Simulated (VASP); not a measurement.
# Mn (Fd-3m) in VASP: single point with PBE

Aim: the single point of Mn with PBE.

Program: VASP 6.6.1. These are calculated values, not measurements. Logs are shortened: lines on timing, memory, paths and dates and some standing lists are left out, and cuts for length are marked.

### 1 The cell of the first run

It takes space group Fd-3m (No. 227, cubic). The conventional cell has a = 4.155 Å, b = 4.155 Å, c = 4.155 Å, α = 90.00°, β = 90.00°, γ = 90.00°. Within 2.4 Å of Mn (site symmetry -43m) lie 4 Mn at 1.80 Å.

This isn't the form of Mn at room conditions, which is a 58-atom cubic cell.

### 2 Single point, PBE, collinear spin, ferromagnetic start

The input, INCAR:

```
SYSTEM = Mn
  PREC = Accurate
  ENCUT = 680
  EDIFF = 1E-6
  ISMEAR = -1
  SIGMA = 0.08
  LREAL = .False.
  LASPH = .True.
  NELM = 200
  ALGO = Normal
  ISIF = 2
  LWAVE = .False.
  LCHARG = .False.
  ISPIN = 2
  MAGMOM = 3 3
  LORBIT = 11
  LMAXMIX = 4
  GGA = PE
  NBANDS = 26
  GGA_COMPAT = .False.
```

The input, KPOINTS:

```
Automatic mesh
0
Gamma
  16 16 16
  0 0 0
```

The input, POSCAR:

```
Mn
1.0
    0.0000000000      2.0772807655      2.0772807655
    2.0772807655      0.0000000000      2.0772807655
    2.0772807655      2.0772807655      0.0000000000
Mn
2
Direct
   -0.1250000000     -0.1250000000     -0.1250000000
    0.1250000000      0.1250000000      0.1250000000
```

Potentials or basis: VASP PAW PBE potentials, release 64 (Mn_sv).

Run with:

```console
$ cat potpaw_PBE.64/Mn_sv/POTCAR > POTCAR
$ mpirun -np 1 vasp_std > vasp.out
```

OUTCAR:

```text
SYSTEM = Mn
   PREC = Accurate
   ENCUT = 680
   EDIFF = 1E-6
   ISMEAR = -1
   LREAL = .False.
   LASPH = .True.
   NELM = 200
   ISIF = 2
   ISPIN = 2
   LORBIT = 11
   GGA = PE

 ion  position               nearest neighbor table
   1  0.875  0.875  0.875-   2 1.80   2 1.80   2 1.80   2 1.80
   2  0.125  0.125  0.125-   1 1.80   1 1.80   1 1.80   1 1.80

  LATTYP: Found a face centered cubic cell.
 ALAT       =     4.1545615310

  Lattice vectors:

 A1 = (   0.0000000000,   2.0772807655,   2.0772807655)
 A2 = (   2.0772807655,   0.0000000000,   2.0772807655)
 A3 = (   2.0772807655,   2.0772807655,   0.0000000000)

Analysis of symmetry for initial positions (statically):
=====================================================================
 Subroutine PRICEL returns:
 Original cell was already a primitive cell.

 Routine SETGRP: Setting up the symmetry group for a
 face centered cubic supercell.

 Subroutine GETGRP returns: Found 48 space group operations
 (whereof 12 operations were pure point group operations)
 out of a pool of 48 trial point group operations.

The static configuration has the point symmetry D_3d.
 The point group associated with its full space group is O_h .

Analysis of symmetry for dynamics (positions and initial velocities):
=====================================================================
 Subroutine PRICEL returns:
 Original cell was already a primitive cell.

 Routine SETGRP: Setting up the symmetry group for a
 face centered cubic supercell.

 Subroutine GETGRP returns: Found 48 space group operations
 (whereof 12 operations were pure point group operations)
 out of a pool of 48 trial point group operations.

The dynamic configuration has the point symmetry D_3d.
 The point group associated with its full space group is O_h .

Analysis of structural, dynamic, and magnetic symmetry:
=====================================================================
 Subroutine PRICEL returns:
 Original cell was already a primitive cell.

 Routine SETGRP: Setting up the symmetry group for a
 face centered cubic supercell.

 Subroutine GETGRP returns: Found 48 space group operations
 (whereof 12 operations were pure point group operations)
 out of a pool of 48 trial point group operations.

The overall configuration has the point symmetry D_3d.
 The point group associated with its full space group is O_h .

 Subroutine INISYM returns: Found 48 space group operations
 (whereof 12 operations are pure point group operations),
 and found     1 'primitive' translations

----------------------------------------------------------------------------------------

                                     Primitive cell

  volume of cell :      17.9273
[... 115 lines left out ...]
   LHFCALC =     F    Hartree Fock is set to
   AEXX    =    0.0000 exact exchange contribution
   IVDW    =     0    specifies the selected vdW correction
   LEPSILON=     F    determine dielectric tensor
   LRPA    =     F    only Hartree local field effects (RPA)
 spin polarized calculation
  energy-cutoff  :      680.00
  volume of cell :       17.93
 maximum number of plane-waves:       740
 NGX is ok and might be reduce to    28

 number of electron      29.9999986 magnetization      -0.0004182

 number of electron      29.9999986 magnetization       0.0006149

 Free energy of the ion-electron system (eV)
  ---------------------------------------------------
  ext. energy  EPLUGINS =         0.00000000
  ---------------------------------------------------
  free energy    TOTEN  =        -9.86441817 eV

  energy without entropy =       -9.81770096  energy(sigma->0) =       -9.84105957

 E-fermi :  17.5615     XC(G=0): -14.8269

 val. band max:       17.5585530617   @ k =  -0.4375   0.1250   0.0625
 cond. band min:      17.5629281571   @ k =  -0.1250   0.1250   0.0000
 fundamental gap:      0.0043750954
 Fermi energy:        17.5614538949

 spin component 1

 k-point     1 :       0.0000    0.0000    0.0000
  band No.  band energies     occupation
      1     -63.0978      1.00000
      2     -60.4553      1.00000
      3     -32.0358      1.00000
      4     -32.0358      1.00000
      5     -32.0358      1.00000
      6     -29.5020      1.00000
[... 685 lines left out ...]
     25      39.6932      0.00000
     26      40.2831      0.00000

 [... further k-points ...]

 spin component 2

 k-point     1 :       0.0000    0.0000    0.0000
  band No.  band energies     occupation
      1     -63.0975      1.00000
      2     -60.4550      1.00000
      3     -32.0356      1.00000
      4     -32.0356      1.00000
      5     -32.0356      1.00000
      6     -29.5017      1.00000
[... 685 lines left out ...]
     25      39.6934      0.00000
     26      40.2833      0.00000

 [... further k-points ...]

------------------------ aborting loop because EDIFF is reached ----------------------------------------

  FORCE on cell =-STRESS in cart. coord.  units (eV):
  Direction    XX          YY          ZZ          XY          YZ          ZX
  --------------------------------------------------------------------------------------
  -------------------------------------------------------------------------------------
  Total       24.8220045     24.8220045     24.8220045      0.0000000      0.0000000     -0.0000000
  in kB     2218.3590353   2218.3590353   2218.3590353      0.0000000      0.0000000     -0.0000000
  external PRESSURE =    2218.3590353 kB  Pullay stress =       0.0000000 kB

 VOLUME and BASIS-vectors are now :
 -----------------------------------------------------------------------------
  energy-cutoff  :      680.00
  volume of cell :       17.93
      direct lattice vectors                 reciprocal lattice vectors
     0.000000000  2.077280765  2.077280765    -0.240699287  0.240699287  0.240699287
     2.077280765  0.000000000  2.077280765     0.240699287 -0.240699287  0.240699287
     2.077280765  2.077280765  0.000000000     0.240699287  0.240699287 -0.240699287

 POSITION                                       TOTAL-FORCE (eV/Angst)
 -----------------------------------------------------------------------------------
      3.63524      3.63524      3.63524         0.000000     -0.000000     -0.000000
      0.51932      0.51932      0.51932        -0.000000      0.000000      0.000000
 -----------------------------------------------------------------------------------
    total drift:                                0.000000     -0.000000     -0.000000

  FREE ENERGIE OF THE ION-ELECTRON SYSTEM (eV)
  ---------------------------------------------------
  free  energy   TOTEN  =        -9.8644181695 eV

  energy  without entropy=       -9.8177009620  energy(sigma->0) =       -9.84105957

 total charge

# of ion       s       p       d       tot
------------------------------------------
    1        2.405   6.109   5.514  14.028
    2        2.405   6.109   5.514  14.028
--------------------------------------------------
tot          4.810  12.218  11.028  28.056

 magnetization (x)

# of ion       s       p       d       tot
------------------------------------------
    1        0.000   0.000   0.000   0.000
    2        0.000   0.000   0.000   0.000
--------------------------------------------------
tot          0.000   0.000   0.000   0.000
```

It took 5.9 min on 1 thread of Intel Xeon Platinum 8259CL at 2.50GHz (Skylake/Cascade Lake), shared host; peak memory 0.27 GiB.

Results:

```yaml
Free_energy: -9.8644 eV
Pressure: 221.8 GPa
Band_gap_on_the_k_mesh: zero (filled and empty bands overlap)
Net_moment: 0.00 μB per cell
Valence_electrons_inside_the_program's_atomic_spheres: Mn 14.03
```

Levels at points of the mesh, in eV from the Fermi level:
Spin up:
| k point | band 11 | band 12 | band 13 | band 14 | band 15 | band 16 | band 17 | band 18 | band 19 | band 20 |
| --- | --- | --- | --- | --- | --- | --- | --- | --- | --- | --- |
| (0.00, 0.00, 0.00) | -4.97 | -3.27 | -3.27 | -3.27 | 0.46 | 0.46 | 0.46 | 3.99 | 3.99 | 18.03 |
| (0.50, 0.00, 0.00) | -4.69 | -3.71 | -3.71 | -3.34 | -0.09 | 1.75 | 1.75 | 3.37 | 3.37 | 6.00 |
| (0.50, 0.50, 0.00) | -3.62 | -3.62 | -0.75 | -0.75 | 0.32 | 0.32 | 3.72 | 3.72 | 5.64 | 5.64 |
Spin down:
| k point | band 11 | band 12 | band 13 | band 14 | band 15 | band 16 | band 17 | band 18 | band 19 | band 20 |
| --- | --- | --- | --- | --- | --- | --- | --- | --- | --- | --- |
| (0.00, 0.00, 0.00) | -4.97 | -3.27 | -3.27 | -3.27 | 0.46 | 0.46 | 0.46 | 3.99 | 3.99 | 18.03 |
| (0.50, 0.00, 0.00) | -4.69 | -3.71 | -3.71 | -3.34 | -0.09 | 1.75 | 1.75 | 3.37 | 3.37 | 6.00 |
| (0.50, 0.50, 0.00) | -3.62 | -3.62 | -0.75 | -0.75 | 0.32 | 0.32 | 3.72 | 3.72 | 5.64 | 5.64 |

Caveat: atoms lie so close that the PAW spheres overlap strongly, which falsifies energies and pressures; the cell stands under pressure; the moments typed at the start vanished in this run.
